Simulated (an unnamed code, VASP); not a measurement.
## WS2 in VASP and in the unnamed code

INCAR

```
PREC     = Accurate       # precision mode
ENCUT    = 400            # plane-wave cutoff, eV
EDIFF    = 1E-6           # SCF threshold, eV
ISMEAR   = 0              # smearing method
SIGMA    = 0.05           # smearing width, eV
LREAL    = F              # projectors in reciprocal space
LASPH    = T              # aspherical terms in the spheres
NELM     = 120            # most SCF steps
ALGO     = Normal         # electronic algorithm
ISIF     = 2              # what is computed and relaxed
LWAVE    = F              # write WAVECAR
LCHARG   = F              # write CHGCAR
LDIPOL   = T            
IDIPOL   = 3            
DIPOL    = 0.5 0.5 0.408
GGA      = PE             # functional
IVDW     = 12             # dispersion correction
NBANDS   = 35             # bands
GGA_COMPAT= F            
NELMDL   = -8
```

KPOINTS

```
Automatic mesh
0
Gamma
  9 9 1
```

The input POSCAR:

```
WS2
1.0
    3.1595945778      0.0000000000      0.0000000000
   -1.5797972889      2.7362891701      0.0000000000
    0.0000000000      0.0000000000     23.8037625957
W S
2 4
Direct
    0.0000000000      0.0000000000      0.2552512707
    0.0000000000      0.0000000000      0.5615844089
    0.3333333333      0.6666666667      0.3214567977
    0.3333333333      0.6666666667      0.1890457436
    0.3333333333      0.6666666667      0.6277899360
    0.3333333333      0.6666666667      0.4953788818
```

Input for the unnamed code:

```yaml
crystal:
  lattice:
    - [3.1595945778, 0.0, 0.0]
    - [-1.5797972889, 2.7362891701, 0.0]
    - [0.0, 0.0, 23.8037625957]
  atoms:
    - { symbol: W, position: [0.0, 0.0, 0.2552512707] }
    - { symbol: S, position: [0.3333333333, 0.6666666667, 0.3214567977] }
    - { symbol: S, position: [0.3333333333, 0.6666666667, 0.1890457436] }
    - { symbol: W, position: [0.0, 0.0, 0.5615844089] }
    - { symbol: S, position: [0.3333333333, 0.6666666667, 0.627789936] }
    - { symbol: S, position: [0.3333333333, 0.6666666667, 0.4953788818] }
basis:
  ecutwfc: 420
kpoints:
  mp_grid: { grid: [9, 9, 1] }
hamiltonian:
  xc: pbe
  pseudopotentials: { kind: paw, paw: { folder: soft_1 } }
  dispersion: d3bj
scf:
  occupations: { method: gaussian, width: 0.05 }
output:
  forces: true
  eigenvalues: true
efield:
  axis: 3
  dipole_correction: true
  ramp_width: 0.04
```

Alike in both runs: task single point; functional PBE; dispersion D3(BJ); k mesh 9 × 9 × 1; occupations gaussian, width 0.05 eV; no spin polarisation.

```csv
,VASP,unnamed code
version,VASP 6.6.1,unnamed code
potentials or method,"VASP PAW PBE potentials, release 64 (W_sv, S), cutoff 400 eV","scalar-relativistic, plane waves, PAW"
valence electrons in the cell,52,52
```

VASP gave:

* gap on the k mesh at the Fermi level (eV): 1.91
* least direct gap on the mesh (eV): 1.91
* rms of the force components (eV/Å): 0.022

Question: Which values does the unnamed code return?

Answer: gap on the k mesh at the Fermi level (eV): 1.90; least direct gap on the mesh (eV): 1.91; rms of the force components (eV/Å): 0.021.

Spin-orbit coupling is off throughout.

Time and hardware:

|  | VASP | unnamed code |
| --- | --- | --- |
| wall time | not given | 18 s |
| run on | 1 core | 1 thread |
| processor | Intel Xeon Platinum 8559C (Emerald Rapids) | Arm Neoverse N1 |
| launch command | `mpirun -np 1 vasp_std > vasp.out` | `dft run input.yaml --threads 1 --pin off --max-ram 3072MiB --backend cpu --events-out ev --progress --plain --runs-dir out` |

Each time is that of a single run on a host shared with other jobs, which can slow it. A time includes anything else that the run computed. The unnamed code was a development build. These times show the scale of the cost.
